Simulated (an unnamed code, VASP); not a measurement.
One calculation of BiTe, two programs

```xyz
2
Lattice="-0.0017 3.3074 3.4337 3.2358 0.0262 3.4058 3.1912 3.2348 0.0708" Properties=species:S:1:pos:R:3 pbc="T T T"
Bi    0.0825   -0.0131    0.0201
Te    3.1302    3.2973    3.4351
```

Change from the starting cell: all atoms moved at random, sigma 0.15 Å a component, cell strained at random, sigma 0.03.

Alike in both runs: task single point; functional PBEsol; k mesh 10 × 10 × 10; occupations gaussian, width 0.15 eV; no spin polarisation.

|  | VASP | unnamed code |
| --- | --- | --- |
| version | VASP 6.6.1 | unnamed code |
| potentials or method | VASP PAW PBE potentials, release 64 (Bi_d, Te) | scalar-relativistic, plane waves, PAW |
| plane-wave cutoff (eV) | 500 | 420 |
| valence electrons in the cell | 21 | 31 |

|  | VASP | unnamed code | unnamed code less VASP |
| --- | --- | --- | --- |
| gap on the k mesh at the Fermi level (eV) | none | none | - |
| pressure (GPa) | -2.9 | -2.9 | +0.02 |
| traceless stress, the component that is largest in VASP (GPa) | -1.90 | -1.89 | +0.007 |
| rms of the force components (eV/Å) | 0.223 | 0.220 | -0.0027 |

VASP's potentials were made for PBE, not for PBEsol. Atom by atom the forces differ by 0.003 eV/Å (rms over components). A gap of «none» marks a metal or a gap that the smearing closes. The functional is the same, so the differences come from potentials, cutoffs and numerics. VASP's potentials hold 21 valence electrons a cell and the unnamed code's 31, so a difference there can come from the potentials and not from the codes.

Neither program's run includes spin-orbit coupling.

How long it took:

|  | VASP | unnamed code |
| --- | --- | --- |
| wall time | not given | 61 s |
| run on | 1 core | 1 thread |
| processor | virtual AMD Turin | Intel Xeon Platinum 8259CL (Skylake/Cascade Lake) |
| launch command | `mpirun -np 1 vasp_std > vasp.out` | `dft run input.yaml --threads 1 --pin off --max-ram 2560MiB --backend cpu --events-out ev --progress --plain --runs-dir out` |

Each run was timed once on a host shared with other jobs, which can slow it. A time includes anything else that the run computed. The unnamed code was a development build.
